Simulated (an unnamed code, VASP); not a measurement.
**One calculation of BN, two programs**

```
B N
1.0
     2.58298    0.00000    0.00000
    -1.29149    2.23692    0.00000
     0.00000    0.00000    7.89254
B N
2 2
Direct
  0.33333 0.66667 0.25000
  0.66667 0.33333 0.75000
  0.33333 0.66667 0.75000
  0.66667 0.33333 0.25000
```

Alike in both runs: task single point; functional PBE; k mesh 12 × 12 × 4; occupations gaussian, width 0.05 eV; no spin polarisation.

|  | VASP | unnamed code |
| --- | --- | --- |
| version | VASP 6.6.1 | unnamed code |
| potentials or method | VASP PAW PBE potentials, release 64 (B, N) | scalar-relativistic, plane waves, PAW |
| plane-wave cutoff (eV) | 600 | 420 |
| valence electrons in the cell | 16 | 16 |

The unnamed code gave:

* gap on the k mesh at the Fermi level (eV): 4.35
* least direct gap on the mesh (eV): 4.44
* pressure (GPa): -14.6
* traceless stress, the component that is largest in VASP (GPa): 14.85

Which values does VASP return?

gap on the k mesh at the Fermi level (eV): 4.35; least direct gap on the mesh (eV): 4.43; pressure (GPa): -14.7; traceless stress, the component that is largest in VASP (GPa): 14.75.

Cost of the runs:

- unnamed code: 0.93 s of wall time on 1 thread of an Intel Xeon 6975P-C (Granite Rapids), started by `dft run input.yaml --threads 1 --pin off --max-ram 2560MiB --backend cpu --events-out ev --progress --plain --runs-dir out`.

Each run was timed once on a shared host, so it is rough. A time includes anything else that the run computed. The unnamed code was a development build.
